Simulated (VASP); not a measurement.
# TaRu2 (R32) in VASP: single point with PBE+D3(BJ)

Aim: the single point of TaRu2 with PBE+D3(BJ).

All numbers are computed with VASP 6.6.1; they aren't measurements. Logs are shortened: lines on timing, memory, paths and dates and some standing lists are left out, and cuts for length are marked.

### Step 1. The cell of the first run

It takes space group R32 (No. 155, trigonal). The conventional cell has a = 4.876 Å, b = 4.876 Å, c = 13.281 Å, α = 90.00°, β = 90.00°, γ = 120.00°. Ta (site symmetry 3) has 9 Ru at 2.71 to 2.82 Å and 3 Ta at 2.82 Å within 3.6 Å. Within 3.6 Å of Ru (site symmetry 32) lie 6 Ru at 2.73 Å and 6 Ta at 2.82 Å. Within 3.6 Å of Ru (site symmetry 2) lie 4 Ta at 2.71 to 2.80 Å and 8 Ru at 2.73 to 2.93 Å.

### Step 2. Single point, PBE+D3(BJ)

Input file INCAR:

```
SYSTEM = TaRu2
PREC     = Accurate       ! precision mode
ENCUT    = 500            ! plane-wave cutoff, eV
EDIFF    = 1E-6           ! SCF threshold, eV
ISMEAR   = -5             ! smearing method
SIGMA    = 0.1            ! smearing width, eV
LREAL    = .FALSE.        ! projectors in reciprocal space
LASPH    = .TRUE.         ! aspherical terms in the spheres
NELM     = 120            ! most SCF steps
ALGO     = Normal         ! electronic algorithm
ISIF     = 2              ! what is computed and relaxed
LWAVE    = .FALSE.        ! write WAVECAR
LCHARG   = .TRUE.         ! write CHGCAR
GGA      = PE             ! functional
IVDW     = 12             ! dispersion correction
LELF     = .TRUE.         ! ELF
LVHAR    = .TRUE.       
NBANDS   = 48             ! bands
GGA_COMPAT= .FALSE.
```

Input file KPOINTS:

```
regular mesh
0
G
  12 12 12
  0 0 0
```

Input file POSCAR:

```
TaRu2
1.0
    2.4379299447      1.4075395098      4.4269321977
   -2.4379299447      1.4075395098      4.4269321977
    0.0000000000     -2.8150790197      4.4269321977
Ta Ru
2 4
Direct
    0.1597050201      0.1597050201      0.1597050201
    0.8402949799      0.8402949799      0.8402949799
    0.5000000000      0.5000000000      0.5000000000
    0.3466829039      0.0000000000      0.6533170961
    0.6533170961      0.3466829039      0.0000000000
    0.0000000000      0.6533170961      0.3466829039
```

Potentials or basis: VASP PAW PBE potentials, release 64 (Ta_pv, Ru_pv).

On the command line:

```console
cat potpaw_PBE.64/Ta_pv/POTCAR potpaw_PBE.64/Ru_pv/POTCAR > POTCAR
mpirun -np 1 vasp_std > vasp.out
```

OUTCAR:

```text
SYSTEM = TaRu2
   PREC = Accurate
   ENCUT = 500
   EDIFF = 1E-6
   ISMEAR = -5
   LREAL = .FALSE.
   LASPH = .TRUE.
   NELM = 120
   ISIF = 2
   GGA = PE
   IVDW = 12
 IVDW          = 12

 ion  position               nearest neighbor table
   1  0.160  0.160  0.160-   6 2.71   5 2.71   4 2.71   5 2.80   6 2.80   4 2.80   3 2.82   3 2.82
                             3 2.82   2 2.82   2 2.82   2 2.82
   2  0.840  0.840  0.840-   4 2.71   5 2.71   6 2.71   5 2.80   4 2.80   6 2.80   3 2.82   3 2.82
                             3 2.82   1 2.82   1 2.82   1 2.82
   3  0.500  0.500  0.500-   6 2.73   4 2.73   4 2.73   6 2.73   5 2.73   5 2.73   2 2.82   1 2.82
                             2 2.82   1 2.82   2 2.82   1 2.82
   4  0.347  0.000  0.653-   2 2.71   1 2.71   3 2.73   3 2.73   5 2.76   5 2.76   6 2.76   6 2.76
                             2 2.80   1 2.80   6 2.93   5 2.93
   5  0.653  0.347  0.000-   1 2.71   2 2.71   3 2.73   3 2.73   6 2.76   4 2.76   4 2.76   6 2.76
                             2 2.80   1 2.80   6 2.93   4 2.93
   6  0.000  0.653  0.347-   1 2.71   2 2.71   3 2.73   3 2.73   5 2.76   5 2.76   4 2.76   4 2.76
                             1 2.80   2 2.80   4 2.93   5 2.93

  LATTYP: Found a trigonal (rhomboedric) cell.
 ALAT       =     5.2461794260
 COS(alpha) =     0.5680970610

  Lattice vectors:

 A1 = (   2.4379299447,   1.4075395098,   4.4269321977)
 A2 = (  -2.4379299447,   1.4075395098,   4.4269321977)
 A3 = (   0.0000000000,  -2.8150790197,   4.4269321977)

Analysis of symmetry for initial positions (statically):
=====================================================================
 Subroutine PRICEL returns:
 Original cell was already a primitive cell.

 Routine SETGRP: Setting up the symmetry group for a
 trigonal (rhombohedral) supercell.

 Subroutine GETGRP returns: Found  6 space group operations
 (whereof  6 operations were pure point group operations)
 out of a pool of 12 trial point group operations.

The static configuration has the point symmetry D_3 .

Analysis of symmetry for dynamics (positions and initial velocities):
=====================================================================
 Subroutine PRICEL returns:
 Original cell was already a primitive cell.

 Routine SETGRP: Setting up the symmetry group for a
 trigonal (rhombohedral) supercell.

 Subroutine GETGRP returns: Found  6 space group operations
 (whereof  6 operations were pure point group operations)
 out of a pool of 12 trial point group operations.

The dynamic configuration has the point symmetry D_3 .

 Subroutine INISYM returns: Found  6 space group operations
 (whereof  6 operations are pure point group operations),
 and found     1 'primitive' translations

----------------------------------------------------------------------------------------

                                     Primitive cell

  volume of cell :      91.1456

  direct lattice vectors                    reciprocal lattice vectors
     2.437929945  1.407539510  4.426932198     0.205092029  0.118409938  0.075296688
    -2.437929945  1.407539510  4.426932198    -0.205092029  0.118409938  0.075296688
     0.000000000 -2.815079020  4.426932198     0.000000000 -0.236819877  0.075296688

  length of vectors
     5.246179426  5.246179426  5.246179426     0.248502003  0.248502003  0.248502003

  position of ions in fractional coordinates (direct lattice)
     0.159705020  0.159705020  0.159705020
     0.840294980  0.840294980  0.840294980
     0.500000000  0.500000000  0.500000000
     0.346682904  1.000000000  0.653317096
     0.653317096  0.346682904  0.000000000
     1.000000000  0.653317096  0.346682904

  ion indices of the primitive-cell ions
   primitive index   ion index
                 1           1
                 2           2
                 3           3
                 4           4
                 5           5
                 6           6

----------------------------------------------------------------------------------------

 KPOINTS: regular mesh

Automatic generation of k-mesh.
 Grid dimensions read from file:
 generate k-points for:   12   12   12

 Generating k-lattice:

  Cartesian coordinates                     Fractional coordinates (reciprocal lattice)
     0.017091002  0.009867495  0.006274724     0.083333333 -0.000000000  0.000000000
    -0.017091002  0.009867495  0.006274724    -0.000000000  0.083333333  0.000000000
     0.000000000 -0.019734990  0.006274724     0.000000000  0.000000000  0.083333333

  Length of vectors
     0.020708500  0.020708500  0.020708500

  Shift w.r.t. Gamma in fractional coordinates (k-lattice)
     0.000000000  0.000000000  0.000000000

 TETIRR: Found    864 inequivalent tetrahedra from    10368

 Subroutine IBZKPT returns following result:
 ===========================================

 Found    189 irreducible k-points:

 Following reciprocal coordinates:
            Coordinates               Weight
  0.000000  0.000000  0.000000      1.000000
  0.083333 -0.000000  0.000000      6.000000
  0.166667 -0.000000  0.000000      6.000000
  0.250000 -0.000000 -0.000000      6.000000
  0.333333 -0.000000  0.000000      6.000000
  0.416667 -0.000000  0.000000      6.000000
[... 16 lines left out ...]
  0.500000  0.166667  0.000000     12.000000
 -0.416667  0.166667 -0.000000     12.000000
 [... further k-points ...]
   k-points           NKPTS =    189   k-points in BZ     NKDIM =    189   number of bands    NBANDS=     48
   number of dos      NEDOS =    301   number of ions     NIONS =      6
   total plane-waves  NPLWV =  64000
   dimension x,y,z NGX =    40 NGY =   40 NGZ =   40
   dimension x,y,z NGXF=    80 NGYF=   80 NGZF=   80
   ions per type =               2   4
   NGX,Y,Z   is equivalent  to a cutoff of  12.68, 12.68, 12.68 a.u.
   NGXF,Y,Z  is equivalent  to a cutoff of  25.35, 25.35, 25.35 a.u.
 SYSTEM =  TaRu2
   PREC   = accura    normal or accurate (medium, high low for compatibility)
   ISTART =      0    job   : 0-new  1-cont  2-samecut
   ICHARG =      2    charge: 1-file 2-atom 10-const
   ISPIN  =      1    spin polarized calculation?
   LNONCOLLINEAR =      F non collinear calculations
   LSORBIT =      F    spin-orbit coupling
   LASPH  =      T    aspherical Exc in radial PAW
   ENCUT  =  500.0 eV  36.75 Ry    6.06 a.u.   9.56  9.56  9.56*2*pi/ulx,y,z
   NELM   =    120;   NELMIN=  2; NELMDL= -5     # of ELM steps
   EDIFF  = 0.1E-05   stopping-criterion for ELM
   LREAL  =      F    real-space projection
   EDIFFG = 0.1E-04   stopping-criterion for IOM
   NSW    =      0    number of steps for IOM
   IBRION =     -1    ionic relax: 0-MD 1-quasi-New 2-CG
   NFREE  =      0    steps in history (QN), initial steepest desc. (CG)
   ISIF   =      2    stress and relaxation
   ISYM   =      2    0-nonsym 1-usesym 2-fastsym
   POTIM  = 0.5000    time-step for ionic-motion
   TEBEG  =    0.0;   TEEND  =   0.0 temperature during run
   PSTRESS=    0.0 pullay stress
   NELECT =      78.0000    total number of electrons
   NUPDOWN=      -1.0000    fix difference up-down
   EMIN   =  10.00;   EMAX   =-10.00  energy-range for DOS
   EFERMI =   0.00;   METHOD = LEGACY
   ISMEAR =    -5;   SIGMA  =   0.10  broadening in eV -4-tet -1-fermi 0-gaus
   EFERMI_NEDOS =   21; number of points for ismear=-14 and -15
   IALGO  =     38    algorithm
   IMIX   =      4    mixing-type and parameters
     AMIX     =   0.40;   BMIX     =  1.00
     AMIX_MAG =   1.60;   BMIX_MAG =  1.00
  volume/ion in A,a.u.               =      15.19       102.51
  Fermi-wavevector in a.u.,A,eV,Ry     =   1.554274  2.937153 32.868535  2.415769
  Thomas-Fermi vector in A             =   2.658384
   LORBIT       =      0    0 simple, 1 ext, 2 COOP (PROOUT), +10 PAW based schemes
   GGA     = PE    functional components
   LHFCALC =     F    Hartree Fock is set to
   AEXX    =    0.0000 exact exchange contribution
   IVDW    =    12    specifies the selected vdW correction
   LEPSILON=     F    determine dielectric tensor
   LRPA    =     F    only Hartree local field effects (RPA)
 non-spin polarized calculation
 Fermi weights with tetrahedron method with Bloechl corrections
  energy-cutoff  :      500.00
  volume of cell :       91.15
 maximum number of plane-waves:      2332
 NGX is ok and might be reduce to    40
   NGX = 19   NGY = 19   NGZ = 19

 number of electron      77.9999991 magnetization

 Free energy of the ion-electron system (eV)
  ---------------------------------------------------
  ext. energy  EPLUGINS =         0.00000000
  ---------------------------------------------------
  free energy    TOTEN  =       -61.39918432 eV

  energy without entropy =      -61.39918432  energy(sigma->0) =      -61.39918432

 E-fermi :   9.6594     XC(G=0): -13.4602

 val. band max:        9.7350625613   @ k =  -0.0833   0.5000   0.0833
 cond. band min:       9.6510230402   @ k =  -0.1667  -0.2500   0.0833
 fundamental gap:     -0.0840395211
 Fermi energy:         9.6594279269

 k-point     1 :       0.0000    0.0000    0.0000
  band No.  band energies     occupation
      1     -33.1022      2.00000
      2     -32.8910      2.00000
      3     -32.8910      2.00000
      4     -32.8806      2.00000
      5     -32.8121      2.00000
      6     -32.8000      2.00000
[... 40 lines left out ...]
     47      12.2276      0.00000
     48      13.5279      0.00000

 k-point     2 :       0.0833   -0.0000    0.0000
  band No.  band energies     occupation
      1     -33.1035      2.00000
      2     -32.9053      2.00000
      3     -32.8992      2.00000
      4     -32.8594      2.00000
      5     -32.8127      2.00000
      6     -32.7985      2.00000
[... 40 lines left out ...]
     47      12.3563      0.00000
     48      13.5693      0.00000

 k-point     3 :       0.1667   -0.0000    0.0000
  band No.  band energies     occupation
      1     -33.1060      2.00000
      2     -32.9252      2.00000
      3     -32.9010      2.00000
      4     -32.8362      2.00000
      5     -32.8012      2.00000
      6     -32.7890      2.00000
[... 1060 lines left out ...]
     47      12.2909      0.00000
     48      13.5831      0.00000

 k-point    24 :      -0.4167    0.1667   -0.0000
  band No.  band energies     occupation
      1     -33.0843      2.00000
      2     -32.9025      2.00000
      3     -32.8699      2.00000
      4     -32.8232      2.00000
      5     -32.8015      2.00000
      6     -32.7319      2.00000
[... 40 lines left out ...]
     47      12.1180      0.00000
     48      13.3357      0.00000

 [... further k-points ...]

------------------------ aborting loop because EDIFF is reached ----------------------------------------

 Edisp (eV)   -3.76819

 E8    (eV) :    -1.8161

  FORCE on cell =-STRESS in cart. coord.  units (eV):
  Direction    XX          YY          ZZ          XY          YZ          ZX
  --------------------------------------------------------------------------------------
  -------------------------------------------------------------------------------------
  Total      -3.85664    -3.85664    -3.85591     0.00000     0.00000     0.00000
  in kB     -67.79284   -67.79284   -67.77998     0.00000     0.00000     0.00000
  external pressure =      -67.79 kB  Pullay stress =        0.00 kB

 VOLUME and BASIS-vectors are now :
 -----------------------------------------------------------------------------
  energy-cutoff  :      500.00
  volume of cell :       91.15
      direct lattice vectors                 reciprocal lattice vectors
     2.437929945  1.407539510  4.426932198     0.205092029  0.118409938  0.075296688
    -2.437929945  1.407539510  4.426932198    -0.205092029  0.118409938  0.075296688
     0.000000000 -2.815079020  4.426932198     0.000000000 -0.236819877  0.075296688

 POSITION                                       TOTAL-FORCE (eV/Angst)
 -----------------------------------------------------------------------------------
      0.00000     -0.00000      2.12101         0.000000     -0.000000      0.010529
      0.00000     -0.00000     11.15979         0.000000      0.000000     -0.010529
      0.00000     -0.00000      6.64040         0.000000      0.000000     -0.000000
      0.84519     -1.35117      4.42693         0.000810      0.001404     -0.000000
      0.74755      1.40754      4.42693        -0.001621      0.000000     -0.000000
     -1.59274     -0.05637      4.42693         0.000810     -0.001404     -0.000000
 -----------------------------------------------------------------------------------
    total drift:                               -0.000000     -0.000000      0.000000

  FREE ENERGIE OF THE ION-ELECTRON SYSTEM (eV)
  ---------------------------------------------------
  free  energy   TOTEN  =       -65.1673777333 eV

  energy  without entropy=      -65.1673777333  energy(sigma->0) =      -65.16737773
```

It took 11 min on 1 thread of Intel Xeon Platinum 8559C (Emerald Rapids), shared host; peak memory 0.69 GiB.

Results:

| Property | Result |
| --- | --- |
| Free energy | -65.1674 eV |
| Pressure | -6.8 GPa |
| Largest force | 0.011 eV/Å |
| Band gap on the k mesh | zero (bands 39 and 40 overlap by 0.90 eV) |
| Dispersion energy per atom | -0.628 eV |

Forces on the atoms (eV/Å):
```
Ta   0.000  0.000  0.011
Ta   0.000  0.000 -0.011
Ru   0.000  0.000  0.000
Ru   0.001  0.001  0.000
Ru  -0.002  0.000  0.000
Ru   0.001 -0.001  0.000
```

Levels at points of the mesh, in eV from the Fermi level:
```csv
k point,band 36,band 37,band 38,band 39,band 40,band 41,band 42,band 43
"(0.00, 0.00, 0.00)",-0.53,-0.53,-0.43,-0.43,0.58,0.58,1.11,1.11
"(0.50, 0.00, 0.00)",-0.61,-0.53,-0.12,0.51,0.62,0.86,1.30,1.41
"(0.50, 0.50, 0.00)",-1.13,-1.00,-0.67,-0.32,0.22,0.33,1.43,1.60
"(0.50, 0.50, 0.50)",-1.29,-1.29,-1.22,0.02,0.02,1.58,1.58,2.16
```

Caveat: three body term missing; the cell stands under tension; spin-orbit coupling is left out, which moves the levels of the heavy elements; tetrahedron occupations give inexact forces and stress in metals.
